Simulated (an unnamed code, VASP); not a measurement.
SiGe in VASP and in the unnamed code

```
Si Ge
1.0
     3.92065    0.00000    0.00000
    -1.96033    3.39538    0.00000
     0.00000    0.00000   18.67602
Si Ge
2 2
Direct
  0.33333 0.66667 0.27244
  0.00000 0.33333 0.52881
  0.66667 0.33333 0.24095
  0.33333 0.00000 0.49732
```

Alike in both runs: task single point; functional PBE; dispersion D3(BJ); k mesh 9 × 9 × 1; occupations gaussian, width 0.1 eV; no spin polarisation.

|  | VASP | unnamed code |
| --- | --- | --- |
| version | VASP 6.6.1 | unnamed code |
| potentials or method | VASP PAW PBE potentials, release 64 (Si, Ge_d), cutoff 410 eV | scalar-relativistic, plane waves, PAW |
| valence electrons in the cell | 36 | 36 |

The unnamed code gave:

- gap on the k mesh at the Fermi level (eV): 0.22
- least direct gap on the mesh (eV): 0.22
- rms of the force components (eV/Å): 0.054

**Question.** What did VASP give for the same quantities?

**Answer.** gap on the k mesh at the Fermi level (eV): 0.22; least direct gap on the mesh (eV): 0.22; rms of the force components (eV/Å): 0.053.

How long it took:

|  | VASP | unnamed code |
| --- | --- | --- |
| wall time | not given | 31 s |
| run on | 1 core | 1 thread |
| processor | Intel Xeon 6975P-C (Granite Rapids) | Arm Neoverse N1 |
| launch command | `mpirun -np 1 vasp_std > vasp.out` | `dft run input.yaml --threads 1 --pin off --max-ram 3072MiB --backend cpu --events-out ev --progress --plain --runs-dir out` |

Each time is that of a single run on a host shared with other jobs, which can slow it. A time includes anything else that the run computed. The unnamed code was a development build. These times show the scale of the cost.
